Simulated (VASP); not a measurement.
# BeCd4Te (P3m1) in VASP: single point with PBE

Aim: the single point of BeCd4Te with PBE.

Program: VASP 6.6.1. These are calculated values, not measurements. Logs are shortened: lines on timing, memory, paths and dates and some standing lists are left out, and cuts for length are marked.

**1. The cell of the first run**

It takes space group P3m1 (No. 156, trigonal). The conventional cell has a = 3.808 Å, b = 3.808 Å, c = 11.634 Å, α = 90.00°, β = 90.00°, γ = 120.00°. Within 3.2 Å of Be (site symmetry 3m) lie 3 Te at 2.41 Å and 3 Cd at 2.86 Å. Within 3.9 Å of Cd (site symmetry 3m) lie 3 Be at 2.86 Å and 9 Cd at 3.05 to 3.81 Å and 3 Te at 3.58 Å. Cd (site symmetry 3m) has 12 Cd at 3.02 to 3.81 Å within 4.0 Å. Within 4.0 Å of Cd (site symmetry 3m) lie 12 Cd at 3.01 to 3.81 Å. Within 4.0 Å of Cd (site symmetry 3m) lie 9 Cd at 3.01 to 3.81 Å and 3 Te at 3.38 Å. Within 3.2 Å of Te (site symmetry 3m) lie 3 Be at 2.41 Å.

**2. Single point, PBE**

Input file INCAR:

```
SYSTEM = BeCd4Te
PREC = Accurate
ENCUT = 600
EDIFF = 1E-6
ISMEAR = 0
SIGMA = 0.1
LREAL = .FALSE.
LASPH = .TRUE.
NELM = 120
ALGO = Normal
ISIF = 2
LWAVE = .FALSE.
LCHARG = .FALSE.
GGA = PE
NBANDS = 37
GGA_COMPAT = .FALSE.
```

Input file KPOINTS:

```
regular mesh
0
G
  12 12 4
  0 0 0
```

Input file POSCAR:

```
BeCd4Te
1.0
    3.8079680731      0.0000000000      0.0000000000
   -1.9039840366      3.2977970881      0.0000000000
    0.0000000000      0.0000000000     11.6341932365
Be Cd Te
1 4 1
Direct
    0.3333333333      0.6666666667      0.0847873632
    0.6666666667      0.3333333333      0.2415047105
    0.0000000000      0.0000000000      0.4227512372
    0.3333333333      0.6666666667      0.6009448449
    0.6666666667      0.3333333333      0.7780732216
    0.0000000000      0.0000000000      0.9989386226
```

Potentials or basis: VASP PAW PBE potentials, release 64 (Be, Cd, Te).

On the command line:

```
$ cat potpaw_PBE.64/Be/POTCAR potpaw_PBE.64/Cd/POTCAR potpaw_PBE.64/Te/POTCAR > POTCAR
$ mpirun -np 1 vasp_std > vasp.out
```

OUTCAR:

```text
SYSTEM = BeCd4Te
   PREC = Accurate
   ENCUT = 600
   EDIFF = 1E-6
   ISMEAR = 0
   LREAL = .FALSE.
   LASPH = .TRUE.
   NELM = 120
   ISIF = 2
   GGA = PE

 ion  position               nearest neighbor table
   1  0.333  0.667  0.085-   6 2.41   6 2.41   6 2.41   2 2.86   2 2.86   2 2.86
   2  0.667  0.333  0.242-   1 2.86   1 2.86   1 2.86   3 3.05   3 3.05   3 3.05   6 3.58   6 3.58
                             6 3.58
   3  0.000  0.000  0.423-   4 3.02   4 3.02   4 3.02   2 3.05   2 3.05   2 3.05
   4  0.333  0.667  0.601-   5 3.01   5 3.01   5 3.01   3 3.02   3 3.02   3 3.02
   5  0.667  0.333  0.778-   4 3.01   4 3.01   4 3.01   6 3.38   6 3.38   6 3.38
   6  0.000  0.000  0.999-   1 2.41   1 2.41   1 2.41   5 3.38   5 3.38   5 3.38   2 3.58   2 3.58
                             2 3.58

  LATTYP: Found a hexagonal cell.
 ALAT       =     3.8079680731
 C/A-ratio  =     3.0552234192

  Lattice vectors:

 A1 = (   3.8079680731,   0.0000000000,   0.0000000000)
 A2 = (  -1.9039840366,   3.2977970881,   0.0000000000)
 A3 = (   0.0000000000,   0.0000000000,  11.6341932365)

Analysis of symmetry for initial positions (statically):
=====================================================================
 Subroutine PRICEL returns:
 Original cell was already a primitive cell.

 Routine SETGRP: Setting up the symmetry group for a
 hexagonal supercell.

 Subroutine GETGRP returns: Found  6 space group operations
 (whereof  6 operations were pure point group operations)
 out of a pool of 24 trial point group operations.

The static configuration has the point symmetry C_3v.

Analysis of symmetry for dynamics (positions and initial velocities):
=====================================================================
 Subroutine PRICEL returns:
 Original cell was already a primitive cell.

 Routine SETGRP: Setting up the symmetry group for a
 hexagonal supercell.

 Subroutine GETGRP returns: Found  6 space group operations
 (whereof  6 operations were pure point group operations)
 out of a pool of 24 trial point group operations.

The dynamic configuration has the point symmetry C_3v.

 Subroutine INISYM returns: Found  6 space group operations
 (whereof  6 operations are pure point group operations),
 and found     1 'primitive' translations

----------------------------------------------------------------------------------------

                                     Primitive cell

  volume of cell :     146.1011

  direct lattice vectors                    reciprocal lattice vectors
     3.807968073  0.000000000  0.000000000     0.262607244  0.151616363  0.000000000
    -1.903984037  3.297797088  0.000000000     0.000000000  0.303232726  0.000000000
     0.000000000  0.000000000 11.634193236     0.000000000  0.000000000  0.085953532

  length of vectors
     3.807968073  3.807968073 11.634193236     0.303232726  0.303232726  0.085953532

  position of ions in fractional coordinates (direct lattice)
     0.333333333  0.666666667  0.084787363
     0.666666667  0.333333333  0.241504711
     0.000000000  0.000000000  0.422751237
     0.333333333  0.666666667  0.600944845
     0.666666667  0.333333333  0.778073222
     0.000000000  0.000000000  0.998938623

  ion indices of the primitive-cell ions
   primitive index   ion index
                 1           1
                 2           2
                 3           3
                 4           4
                 5           5
                 6           6

----------------------------------------------------------------------------------------

 KPOINTS: regular mesh

Automatic generation of k-mesh.
 Grid dimensions read from file:
 generate k-points for:   12   12    4

 Generating k-lattice:

  Cartesian coordinates                     Fractional coordinates (reciprocal lattice)
     0.021883937  0.012634697  0.000000000     0.083333333 -0.000000000  0.000000000
     0.000000000  0.025269394  0.000000000     0.000000000  0.083333333  0.000000000
     0.000000000  0.000000000  0.021488383     0.000000000  0.000000000  0.250000000

  Length of vectors
     0.025269394  0.025269394  0.021488383

  Shift w.r.t. Gamma in fractional coordinates (k-lattice)
     0.000000000  0.000000000  0.000000000

 Subroutine IBZKPT returns following result:
 ===========================================

 Found     69 irreducible k-points:

 Following reciprocal coordinates:
            Coordinates               Weight
  0.000000  0.000000  0.000000      1.000000
  0.083333  0.000000  0.000000      6.000000
  0.166667 -0.000000  0.000000      6.000000
  0.250000 -0.000000  0.000000      6.000000
  0.333333 -0.000000  0.000000      6.000000
  0.416667 -0.000000  0.000000      6.000000
[... 16 lines left out ...]
  0.166667 -0.000000  0.250000      6.000000
  0.000000  0.166667  0.250000      6.000000
 [... further k-points ...]
   k-points           NKPTS =     69   k-points in BZ     NKDIM =     69   number of bands    NBANDS=     37
   number of dos      NEDOS =    301   number of ions     NIONS =      6
   total plane-waves  NPLWV =  86400
   dimension x,y,z NGX =    30 NGY =   30 NGZ =   96
   dimension x,y,z NGXF=    60 NGYF=   60 NGZF=  192
   ions per type =               1   4   1
   NGX,Y,Z   is equivalent  to a cutoff of  13.10, 13.10, 13.72 a.u.
   NGXF,Y,Z  is equivalent  to a cutoff of  26.19, 26.19, 27.44 a.u.
 SYSTEM =  BeCd4Te
   PREC   = accura    normal or accurate (medium, high low for compatibility)
   ISTART =      0    job   : 0-new  1-cont  2-samecut
   ICHARG =      2    charge: 1-file 2-atom 10-const
   ISPIN  =      1    spin polarized calculation?
   LNONCOLLINEAR =      F non collinear calculations
   LSORBIT =      F    spin-orbit coupling
   LASPH  =      T    aspherical Exc in radial PAW
   ENCUT  =  600.0 eV  44.10 Ry    6.64 a.u.   7.61  7.61 23.24*2*pi/ulx,y,z
   NELM   =    120;   NELMIN=  2; NELMDL= -5     # of ELM steps
   EDIFF  = 0.1E-05   stopping-criterion for ELM
   LREAL  =      F    real-space projection
[... 7 lines left out ...]
   TEBEG  =    0.0;   TEEND  =   0.0 temperature during run
   PSTRESS=    0.0 pullay stress
   NELECT =      56.0000    total number of electrons
   NUPDOWN=      -1.0000    fix difference up-down
   EMIN   =  10.00;   EMAX   =-10.00  energy-range for DOS
   EFERMI =   0.00;   METHOD = LEGACY
   ISMEAR =     0;   SIGMA  =   0.10  broadening in eV -4-tet -1-fermi 0-gaus
   EFERMI_NEDOS =   21; number of points for ismear=-14 and -15
   IALGO  =     38    algorithm
   IMIX   =      4    mixing-type and parameters
     AMIX     =   0.40;   BMIX     =  1.00
     AMIX_MAG =   1.60;   BMIX_MAG =  1.00
  volume/ion in A,a.u.               =      24.35       164.32
  Fermi-wavevector in a.u.,A,eV,Ry     =   1.189195  2.247252 19.241146  1.414184
  Thomas-Fermi vector in A             =   2.325308
   LORBIT       =      0    0 simple, 1 ext, 2 COOP (PROOUT), +10 PAW based schemes
   GGA     = PE    functional components
   LHFCALC =     F    Hartree Fock is set to
   AEXX    =    0.0000 exact exchange contribution
   IVDW    =     0    specifies the selected vdW correction
   LEPSILON=     F    determine dielectric tensor
   LRPA    =     F    only Hartree local field effects (RPA)
 non-spin polarized calculation
 Gauss-broadening in eV      SIGMA  =   0.10
  energy-cutoff  :      600.00
  volume of cell :      146.10
 maximum number of plane-waves:      4912
   NGX = 15   NGY = 15   NGZ = 47

 number of electron      56.0000005 magnetization

 Free energy of the ion-electron system (eV)
  ---------------------------------------------------
  ext. energy  EPLUGINS =         0.00000000
  ---------------------------------------------------
  free energy    TOTEN  =        -9.36852006 eV

  energy without entropy =       -9.35955006  energy(sigma->0) =       -9.36403506

 E-fermi :   3.0419     XC(G=0):  -9.8695

 val. band max:        3.0413827858   @ k =   0.5000  -0.0000   0.0000
 cond. band min:       3.0537178386   @ k =   0.3333   0.3333   0.5000
 fundamental gap:      0.0123350528
 Fermi energy:         3.0419005247

 k-point     1 :       0.0000    0.0000    0.0000
  band No.  band energies     occupation
      1      -9.7814      2.00000
      2      -6.1641      2.00000
      3      -6.1641      2.00000
      4      -6.0719      2.00000
      5      -5.8708      2.00000
      6      -5.8708      2.00000
[... 29 lines left out ...]
     36      10.7414      0.00000
     37      10.7509      0.00000

 k-point     2 :       0.0833    0.0000    0.0000
  band No.  band energies     occupation
      1      -9.7146      2.00000
      2      -6.1610      2.00000
      3      -6.1592      2.00000
      4      -6.0562      2.00000
      5      -5.8889      2.00000
      6      -5.8522      2.00000
[... 29 lines left out ...]
     36       9.9144      0.00000
     37       9.9528      0.00000

 k-point     3 :       0.1667   -0.0000    0.0000
  band No.  band energies     occupation
      1      -9.5205      2.00000
      2      -6.1484      2.00000
      3      -6.1474      2.00000
      4      -6.0250      2.00000
      5      -5.9103      2.00000
      6      -5.8623      2.00000
[... 29 lines left out ...]
     36       9.3750      0.00000
     37       9.4068      0.00000

 k-point     4 :       0.2500   -0.0000    0.0000
  band No.  band energies     occupation
      1      -9.2212      2.00000
      2      -6.1353      2.00000
      3      -6.1225      2.00000
      4      -6.0280      2.00000
      5      -5.9218      2.00000
      6      -5.8760      2.00000
[... 29 lines left out ...]
     36       8.3747      0.00000
     37       9.4424      0.00000
[... 683 lines left out ...]
      1      -9.7146      2.00000
      2      -6.1595      2.00000
      3      -6.1592      2.00000
      4      -6.0563      2.00000
      5      -5.8893      2.00000
      6      -5.8522      2.00000
[... 29 lines left out ...]
     36       9.7685      0.00000
     37      10.3404      0.00000

 k-point    23 :       0.1667   -0.0000    0.2500
  band No.  band energies     occupation
      1      -9.5205      2.00000
      2      -6.1494      2.00000
      3      -6.1479      2.00000
      4      -6.0249      2.00000
      5      -5.9121      2.00000
      6      -5.8580      2.00000
[... 29 lines left out ...]
     36       9.1222      0.00000
     37       9.8277      0.00000

 k-point    24 :       0.0000    0.1667    0.2500
  band No.  band energies     occupation
      1      -9.5205      2.00000
      2      -6.1477      2.00000
      3      -6.1420      2.00000
      4      -6.0254      2.00000
      5      -5.9121      2.00000
      6      -5.8673      2.00000
[... 29 lines left out ...]
     36       9.2345      0.00000
     37       9.4875      0.00000

 [... further k-points ...]
[... 5 lines left out ...]
  --------------------------------------------------------------------------------------
  -------------------------------------------------------------------------------------
  Total        0.0817016      0.0817016      0.1194778     -0.0000000      0.0000000      0.0000000
  in kB        0.8959582      0.8959582      1.3102202     -0.0000000      0.0000000      0.0000000
  external PRESSURE =       1.0340455 kB  Pullay stress =       0.0000000 kB

 VOLUME and BASIS-vectors are now :
 -----------------------------------------------------------------------------
  energy-cutoff  :      600.00
  volume of cell :      146.10
      direct lattice vectors                 reciprocal lattice vectors
     3.807968073  0.000000000  0.000000000     0.262607244  0.151616363  0.000000000
    -1.903984037  3.297797088  0.000000000     0.000000000  0.303232726  0.000000000
     0.000000000  0.000000000 11.634193236     0.000000000  0.000000000  0.085953532

 POSITION                                       TOTAL-FORCE (eV/Angst)
 -----------------------------------------------------------------------------------
     -0.00000      2.19853      0.98643         0.000000     -0.000000      0.016893
      1.90398      1.09927      2.80971        -0.000000      0.000000     -0.009038
      0.00000      0.00000      4.91837         0.000000     -0.000000     -0.001553
     -0.00000      2.19853      6.99151         0.000000      0.000000     -0.000163
      1.90398      1.09927      9.05225         0.000000     -0.000000      0.011672
      0.00000      0.00000     11.62184        -0.000000      0.000000     -0.017810
 -----------------------------------------------------------------------------------
    total drift:                               -0.000000     -0.000000     -0.000198

  FREE ENERGIE OF THE ION-ELECTRON SYSTEM (eV)
  ---------------------------------------------------
  free  energy   TOTEN  =        -9.3685200575 eV

  energy  without entropy=       -9.3595500598  energy(sigma->0) =       -9.36403506
```

Wall time 12 min (1 thread of Oxide Virtual Turin-like, shared host); peak memory 0.52 GiB.

Results:

- Free energy: -9.3685 eV
- Pressure: 0.1 GPa
- Largest force: 0.018 eV/Å
- Band gap on the k mesh: zero (bands 28 and 29 overlap by 2.36 eV)

Forces on the atoms (eV/Å):
```
Be   0.000  0.000  0.017
Cd   0.000  0.000 -0.009
Cd   0.000  0.000 -0.002
Cd   0.000  0.000  0.000
Cd   0.000  0.000  0.012
Te   0.000  0.000 -0.018
```

Caveat: spin-orbit coupling is left out, which moves the levels of the heavy elements.
